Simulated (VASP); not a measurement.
# Ge (Fd-3m) in VASP: a series of runs

The runs below take Ge through phonons, with r2SCAN.

Everything below comes from runs of VASP 6.6.1. Logs are shortened: lines on timing, memory, paths and dates and some standing lists are left out, and cuts for length are marked.

## 1. The cell of the first run

The structure is cubic, space group Fd-3m (No. 227). The conventional cell has a = 5.401 Å, b = 5.401 Å, c = 5.401 Å, α = 90.00°, β = 90.00°, γ = 90.00°. Ge (site symmetry -43m) has 4 Ge at 2.34 Å within 3.1 Å.

## 2. Phonons, r2SCAN

File INCAR:

```
SYSTEM = Ge
PREC = Accurate
ENCUT = 520
EDIFF = 1E-8
ISMEAR = 0
SIGMA = 0.01
LREAL = .FALSE.
LASPH = .TRUE.
NELM = 80
ALGO = Normal
ISIF = 2
LWAVE = .FALSE.
LCHARG = .FALSE.
METAGGA = R2SCAN
LMIXTAU = .TRUE.
IBRION = 6
NFREE = 2
POTIM = 0.015
NSW = 1
```

File KPOINTS:

```
regular mesh
0
G
  12 12 12
  0 0 0
```

File POSCAR:

```
Ge
1.0
    2.7003872352      2.7003872352      0.0000000000
   -2.7003872352      2.7003872352      0.0000000000
    0.0000000000      2.7003872352      2.7003872352
Ge
2
Direct
    0.5000000000      0.5000000000      0.0000000000
    0.7500000000      0.2500000000      0.5000000000
```

Potentials or basis: VASP PAW PBE potentials, release 64 (Ge_d).

The run is started by

```
$ cat potpaw_PBE.64/Ge_d/POTCAR > POTCAR
$ mpirun -np 1 vasp_std > vasp.out
```

OUTCAR:

```text
SYSTEM = Ge
   PREC = Accurate
   ENCUT = 520
   EDIFF = 1E-8
   ISMEAR = 0
   LREAL = .FALSE.
   LASPH = .TRUE.
   NELM = 80
   ISIF = 2
   METAGGA = R2SCAN
   IBRION = 6
   NFREE = 2
   POTIM = 0.015
   NSW = 1

 ion  position               nearest neighbor table
   1  0.500  0.500  0.000-   2 2.34   2 2.34   2 2.34   2 2.34
   2  0.750  0.250  0.500-   1 2.34   1 2.34   1 2.34   1 2.34

  LATTYP: Found a face centered cubic cell.
 ALAT       =     5.4007744704

  Lattice vectors:

 A1 = (   0.0000000000,   2.7003872352,   2.7003872352)
 A2 = (   2.7003872352,   0.0000000000,   2.7003872352)
 A3 = (   2.7003872352,   2.7003872352,   0.0000000000)

Analysis of symmetry for initial positions (statically):
=====================================================================
 Subroutine PRICEL returns:
 Original cell was already a primitive cell.

 Routine SETGRP: Setting up the symmetry group for a
 face centered cubic supercell.

 Subroutine GETGRP returns: Found 48 space group operations
 (whereof 24 operations were pure point group operations)
 out of a pool of 48 trial point group operations.

The static configuration has the point symmetry T_d .
 The point group associated with its full space group is O_h .

Analysis of symmetry for dynamics (positions and initial velocities):
=====================================================================
 Subroutine PRICEL returns:
 Original cell was already a primitive cell.

 Routine SETGRP: Setting up the symmetry group for a
 face centered cubic supercell.

 Subroutine GETGRP returns: Found 48 space group operations
 (whereof 24 operations were pure point group operations)
 out of a pool of 48 trial point group operations.

The dynamic configuration has the point symmetry T_d .
 The point group associated with its full space group is O_h .

 Subroutine INISYM returns: Found 48 space group operations
 (whereof 24 operations are pure point group operations),
 and found     1 'primitive' translations
[... 149 lines left out ...]
  Direction    XX          YY          ZZ          XY          YZ          ZX
  --------------------------------------------------------------------------------------
  -------------------------------------------------------------------------------------
  Total        3.7277104      3.7277104      3.7277104      0.0000000     -0.0000000      0.0000000
  in kB      151.6507682    151.6507682    151.6507682      0.0000000     -0.0000000      0.0000000
  external PRESSURE =     151.6507682 kB  Pullay stress =       0.0000000 kB
[... 59 lines left out ...]
--------------------------------------- Ionic step        3  -------------------------------------------

 number of electron      27.9999977 magnetization

 Free energy of the ion-electron system (eV)
  ---------------------------------------------------
  ext. energy  EPLUGINS =         0.00000000
  ---------------------------------------------------
  free energy    TOTEN  =       -27.47934312 eV

  energy without entropy =      -27.47934312  energy(sigma->0) =      -27.47934312

 E-fermi :   6.4396     XC(G=0): -11.5692

 val. band max:        6.3661648397   @ k =   0.0000   0.0000   0.0000
 cond. band min:       6.8401777583   @ k =  -0.4167   0.4167   0.0000
 fundamental gap:      0.4740129186
 Fermi energy:         6.4396162622

 k-point     1 :       0.0000    0.0000    0.0000
  band No.  band energies     occupation
      1     -19.4810      2.00000
      2     -19.4760      2.00000
      3     -19.4705      2.00000
      4     -19.4243      2.00000
      5     -19.4242      2.00000
      6     -19.1175      2.00000
[... 481 lines left out ...]
      5     -19.3220      2.00000
      6     -19.2264      2.00000
[... 10 lines left out ...]
     17      12.1048      0.00000
     18      12.1151      0.00000

 [... further k-points ...]

------------------------ aborting loop because EDIFF is reached ----------------------------------------

  FORCE on cell =-STRESS in cart. coord.  units (eV):
  Direction    XX          YY          ZZ          XY          YZ          ZX
  --------------------------------------------------------------------------------------
  -------------------------------------------------------------------------------------
  Total        3.7252052      3.7316743      3.7316743      0.0000000     -0.2195449      0.0000000
  in kB      151.5488499    151.8120251    151.8120251      0.0000000     -8.9315282      0.0000000
  external PRESSURE =     151.7243000 kB  Pullay stress =       0.0000000 kB
[... 17 lines left out ...]
  FREE ENERGIE OF THE ION-ELECTRON SYSTEM (eV)
  ---------------------------------------------------
  free  energy   TOTEN  =       -27.4793431226 eV

  energy  without entropy=      -27.4793431226  energy(sigma->0) =      -27.47934312

 INTERNAL STRAIN TENSORS FROM DISPLACED ATOMS
 ============================================

 INTERNAL STRAIN TENSOR FOR ION    1 for displacements in x,y,z  (eV/Angst):
          X           Y           Z          XY          YZ          ZX
  --------------------------------------------------------------------------------
  x     0.00000    -0.00000    -0.00000     0.00000    14.61248     0.00000
  y    -0.00000     0.00000    -0.00000     0.00000     0.00000    14.61248
  z    -0.00000    -0.00000     0.00000    14.61248     0.00000     0.00000

 INTERNAL STRAIN TENSOR FOR ION    2 for displacements in x,y,z  (eV/Angst):
          X           Y           Z          XY          YZ          ZX
  --------------------------------------------------------------------------------
  x     0.00000     0.00000     0.00000     0.00000   -14.61248     0.00000
  y     0.00000     0.00000     0.00000     0.00000     0.00000   -14.61248
  z     0.00000     0.00000     0.00000   -14.61248     0.00000     0.00000

 Eigenvectors and eigenvalues of the dynamical matrix
 ----------------------------------------------------

   1 f  =   10.390324 THz    65.284328 2PiTHz  346.583888 cm-1    42.970906 meV
             X         Y         Z           dx          dy          dz
      0.000000  2.700387  0.000000     0.000000   -0.707107    0.000000
      1.350194  4.050581  1.350194     0.000000    0.707107    0.000000
[... 21 lines left out ...]
   6 f  =    0.000000 THz     0.000000 2PiTHz    0.000000 cm-1     0.000000 meV
             X         Y         Z           dx          dy          dz
      0.000000  2.700387  0.000000     0.000000    0.000000    0.707107
      1.350194  4.050581  1.350194     0.000000    0.000000    0.707107

 ELASTIC MODULI CONTR FROM IONIC RELAXATION (kBar)
 Direction    XX          YY          ZZ          XY          YZ          ZX
 --------------------------------------------------------------------------------
 XX          -0.0000     -0.0000     -0.0000      0.0000      0.0000      0.0000
 YY          -0.0000     -0.0000     -0.0000      0.0000      0.0000      0.0000
 ZZ          -0.0000     -0.0000     -0.0000      0.0000      0.0000      0.0000
 XY           0.0000      0.0000      0.0000   -541.6608      0.0000      0.0000
 YZ           0.0000      0.0000      0.0000      0.0000   -541.6608      0.0000
 ZX           0.0000      0.0000      0.0000      0.0000      0.0000   -541.6608
 --------------------------------------------------------------------------------
```

OSZICAR:

```text
N       E                     dE             d eps       ncg     rms          rms(c)
DAV:   1     0.144148634415E+03    0.14415E+03   -0.15926E+04  2692   0.457E+03
DAV:   2    -0.100402451639E+02   -0.15419E+03   -0.15150E+03  2592   0.537E+02
DAV:   3    -0.295734339658E+02   -0.19533E+02   -0.19389E+02  2828   0.148E+02
[... 43 lines left out ...]
DAV:   7    -0.274793413734E+02    0.35793E-06   -0.20958E-06 10952   0.140E-02    0.399E-04
DAV:   8    -0.274793422744E+02   -0.90103E-06   -0.21620E-06 10144   0.150E-02    0.275E-04
DAV:   9    -0.274793429314E+02   -0.65697E-06   -0.32083E-07 10158   0.626E-03    0.113E-04
DAV:  10    -0.274793430935E+02   -0.16210E-06   -0.35001E-07  7896   0.399E-03    0.526E-05
DAV:  11    -0.274793431282E+02   -0.34666E-07   -0.18891E-08  8104   0.116E-03    0.395E-05
DAV:  12    -0.274793431226E+02    0.56189E-08   -0.16275E-09  5480   0.508E-04
   3 F= -.27479343E+02 E0= -.27479343E+02  d E =-.121118E-28
```

Wall time 11 min (1 thread of Intel Xeon 6975P-C (Granite Rapids), shared host); peak memory 0.39 GiB.

Results:

```yaml
Highest_phonon_frequency_at_Γ: 347 cm⁻¹
```

Phonon frequencies in cm⁻¹ (negative: imaginary):
| q point | frequencies |
| --- | --- |
| (0.000, 0.000, 0.000) | 0 0 0 347 347 347 |

Caveat: the cell stands under pressure or tension, which shifts response properties; the PAW data sets were made with another functional, which shifts forces and pressure a little.

## 3. Phonons, r2SCAN

This run uses another cell than the first one, of 20.50 Å³/atom.

Edit INCAR of step 2 so:

```diff
@@ -8,3 +8,3 @@
 LASPH = .TRUE.
-NELM = 80
+NELM = 100
 ALGO = Normal
@@ -15,2 +15,3 @@
 LMIXTAU = .TRUE.
+NBANDS = 21
 IBRION = 6
```

File KPOINTS:

```
Automatic mesh
0
G
  12 12 12
  0 0 0
```

File POSCAR:

```
Ge
1.0
    2.7367863740      2.7367863740      0.0000000000
   -2.7367863740      2.7367863740      0.0000000000
    0.0000000000      2.7367863740      2.7367863740
Ge
2
Direct
    0.5000000000      0.5000000000      0.0000000000
    0.7500000000      0.2500000000      0.5000000000
```

Potentials or basis: VASP PAW PBE potentials, release 64 (Ge_d).

The run is started by

```
$ cat potpaw_PBE.64/Ge_d/POTCAR > POTCAR
$ mpirun -np 1 vasp_std > vasp.out
```

OUTCAR:

```text
SYSTEM = Ge
   PREC = Accurate
   ENCUT = 520
   EDIFF = 1E-8
   ISMEAR = 0
   LREAL = .FALSE.
   LASPH = .TRUE.
   NELM = 100
   ISIF = 2
   METAGGA = R2SCAN
   IBRION = 6
   NFREE = 2
   POTIM = 0.015
   NSW = 1

 ion  position               nearest neighbor table
   1  0.500  0.500  0.000-   2 2.37   2 2.37   2 2.37   2 2.37
   2  0.750  0.250  0.500-   1 2.37   1 2.37   1 2.37   1 2.37

  LATTYP: Found a face centered cubic cell.
 ALAT       =     5.4735727480

  Lattice vectors:

 A1 = (   0.0000000000,   2.7367863740,   2.7367863740)
 A2 = (   2.7367863740,   0.0000000000,   2.7367863740)
 A3 = (   2.7367863740,   2.7367863740,   0.0000000000)

Analysis of symmetry for initial positions (statically):
=====================================================================
 Subroutine PRICEL returns:
 Original cell was already a primitive cell.

 Routine SETGRP: Setting up the symmetry group for a
 face centered cubic supercell.

 Subroutine GETGRP returns: Found 48 space group operations
 (whereof 24 operations were pure point group operations)
 out of a pool of 48 trial point group operations.

The static configuration has the point symmetry T_d .
 The point group associated with its full space group is O_h .

Analysis of symmetry for dynamics (positions and initial velocities):
=====================================================================
 Subroutine PRICEL returns:
 Original cell was already a primitive cell.

 Routine SETGRP: Setting up the symmetry group for a
 face centered cubic supercell.

 Subroutine GETGRP returns: Found 48 space group operations
 (whereof 24 operations were pure point group operations)
 out of a pool of 48 trial point group operations.

The dynamic configuration has the point symmetry T_d .
 The point group associated with its full space group is O_h .

 Subroutine INISYM returns: Found 48 space group operations
 (whereof 24 operations are pure point group operations),
 and found     1 'primitive' translations

----------------------------------------------------------------------------------------

                                     Primitive cell

  volume of cell :      40.9971

  direct lattice vectors                    reciprocal lattice vectors
     2.736786374  2.736786374  0.000000000     0.182696028  0.182696028 -0.182696028
    -2.736786374  2.736786374  0.000000000    -0.182696028  0.182696028 -0.182696028
     0.000000000  2.736786374  2.736786374     0.000000000  0.000000000  0.365392056

  length of vectors
     3.870400407  3.870400407  3.870400407     0.316438803  0.316438803  0.365392056

  position of ions in fractional coordinates (direct lattice)
     0.500000000  0.500000000  0.000000000
     0.750000000  0.250000000  0.500000000

[... 114 lines left out ...]
   NGX = 15   NGY = 15   NGZ = 15

--------------------------------------- Ionic step        1  -------------------------------------------

 number of electron      27.9999970 magnetization

 Free energy of the ion-electron system (eV)
  ---------------------------------------------------
  ext. energy  EPLUGINS =         0.00000000
  ---------------------------------------------------
  free energy    TOTEN  =       -27.60816944 eV

  energy without entropy =      -27.60816944  energy(sigma->0) =      -27.60816944

------------------------ aborting loop because EDIFF is reached ----------------------------------------

  FORCE on cell =-STRESS in cart. coord.  units (eV):
  Direction    XX          YY          ZZ          XY          YZ          ZX
  --------------------------------------------------------------------------------------
  -------------------------------------------------------------------------------------
  Total        2.5823750      2.5823750      2.5823750      0.0000000      0.0000000     -0.0000000
  in kB      100.9199886    100.9199886    100.9199886      0.0000000      0.0000000     -0.0000000
  external PRESSURE =     100.9199886 kB  Pullay stress =       0.0000000 kB
[... 59 lines left out ...]
--------------------------------------- Ionic step        3  -------------------------------------------

 number of electron      27.9999978 magnetization

 Free energy of the ion-electron system (eV)
  ---------------------------------------------------
  ext. energy  EPLUGINS =         0.00000000
  ---------------------------------------------------
  free energy    TOTEN  =       -27.60650132 eV

  energy without entropy =      -27.60650132  energy(sigma->0) =      -27.60650132

 E-fermi :   5.9845     XC(G=0): -11.3491

 val. band max:        5.9131860658   @ k =   0.0000   0.0000   0.0000
 cond. band min:       6.4584602179   @ k =  -0.4167   0.4167   0.0000
 fundamental gap:      0.5452741521
 Fermi energy:         5.9844960007

 k-point     1 :       0.0000    0.0000    0.0000
  band No.  band energies     occupation
      1     -19.8405      2.00000
      2     -19.8361      2.00000
      3     -19.8311      2.00000
      4     -19.7881      2.00000
      5     -19.7880      2.00000
      6     -19.5104      2.00000
[... 565 lines left out ...]
     20      17.5058      0.00000
     21      18.0900      0.00000

 [... further k-points ...]

------------------------ aborting loop because EDIFF is reached ----------------------------------------

  FORCE on cell =-STRESS in cart. coord.  units (eV):
  Direction    XX          YY          ZZ          XY          YZ          ZX
  --------------------------------------------------------------------------------------
  -------------------------------------------------------------------------------------
  Total        2.5831711      2.5872787      2.5872787      0.0000000     -0.1895688      0.0000000
  in kB      100.9511001    101.1116266    101.1116266      0.0000000     -7.4084053      0.0000000
  external PRESSURE =     101.0581177 kB  Pullay stress =       0.0000000 kB
[... 17 lines left out ...]
  FREE ENERGIE OF THE ION-ELECTRON SYSTEM (eV)
  ---------------------------------------------------
  free  energy   TOTEN  =       -27.6065013246 eV

  energy  without entropy=      -27.6065013246  energy(sigma->0) =      -27.60650132

 INTERNAL STRAIN TENSORS FROM DISPLACED ATOMS
 ============================================

 INTERNAL STRAIN TENSOR FOR ION    1 for displacements in x,y,z  (eV/Angst):
          X           Y           Z          XY          YZ          ZX
  --------------------------------------------------------------------------------
  x     0.00000     0.00000     0.00000     0.00000    12.61265     0.00000
  y     0.00000     0.00000     0.00000     0.00000     0.00000    12.61265
  z     0.00000     0.00000     0.00000    12.61265     0.00000     0.00000

 INTERNAL STRAIN TENSOR FOR ION    2 for displacements in x,y,z  (eV/Angst):
          X           Y           Z          XY          YZ          ZX
  --------------------------------------------------------------------------------
  x     0.00000    -0.00000    -0.00000     0.00000   -12.61265     0.00000
  y    -0.00000     0.00000    -0.00000     0.00000     0.00000   -12.61265
  z    -0.00000    -0.00000     0.00000   -12.61265     0.00000     0.00000

 Eigenvectors and eigenvalues of the dynamical matrix
 ----------------------------------------------------

   1 f  =    9.958720 THz    62.572486 2PiTHz  332.187159 cm-1    41.185940 meV
             X         Y         Z           dx          dy          dz
      0.000000  2.736786  0.000000    -0.060087   -0.704549    0.000000
      1.368393  4.105180  1.368393     0.060087    0.704549    0.000000
[... 11 lines left out ...]
   4 f  =    0.000000 THz     0.000000 2PiTHz    0.000000 cm-1     0.000000 meV
             X         Y         Z           dx          dy          dz
      0.000000  2.736786  0.000000     0.000000   -0.000000    0.707107
      1.368393  4.105180  1.368393    -0.000000    0.000000    0.707107

   5 f/i=    0.000000 THz     0.000000 2PiTHz    0.000001 cm-1     0.000000 meV
             X         Y         Z           dx          dy          dz
      0.000000  2.736786  0.000000    -0.702891   -0.077097    0.000000
      1.368393  4.105180  1.368393    -0.702891   -0.077097    0.000000

   6 f/i=    0.000000 THz     0.000001 2PiTHz    0.000004 cm-1     0.000000 meV
             X         Y         Z           dx          dy          dz
      0.000000  2.736786  0.000000    -0.077097    0.702891    0.000000
      1.368393  4.105180  1.368393    -0.077097    0.702891    0.000000

 ELASTIC MODULI CONTR FROM IONIC RELAXATION (kBar)
 Direction    XX          YY          ZZ          XY          YZ          ZX
 --------------------------------------------------------------------------------
 XX          -0.0000     -0.0000     -0.0000     -0.0000     -0.0000     -0.0000
 YY          -0.0000     -0.0000     -0.0000     -0.0000     -0.0000     -0.0000
 ZZ          -0.0000     -0.0000     -0.0000     -0.0000     -0.0000     -0.0000
 XY          -0.0000     -0.0000     -0.0000   -421.9867      0.0000     -0.0000
 YZ          -0.0000     -0.0000     -0.0000      0.0000   -421.9867     -0.0000
 ZX          -0.0000     -0.0000     -0.0000     -0.0000     -0.0000   -421.9867
 --------------------------------------------------------------------------------
```

Run time: 17 min. Hardware: 1 thread of Intel Xeon 6975P-C (Granite Rapids), shared host; peak memory 0.41 GiB.

What came out:

```yaml
Highest_phonon_frequency_at_Γ: 332 cm⁻¹
```

Phonon frequencies in cm⁻¹ (negative: imaginary):
```csv
q point,frequencies
"(0.000, 0.000, 0.000)",0 0 0 332 332 332
```

Caveat: the cell stands under pressure or tension, which shifts response properties; the PAW data sets were made with another functional, which shifts forces and pressure a little.
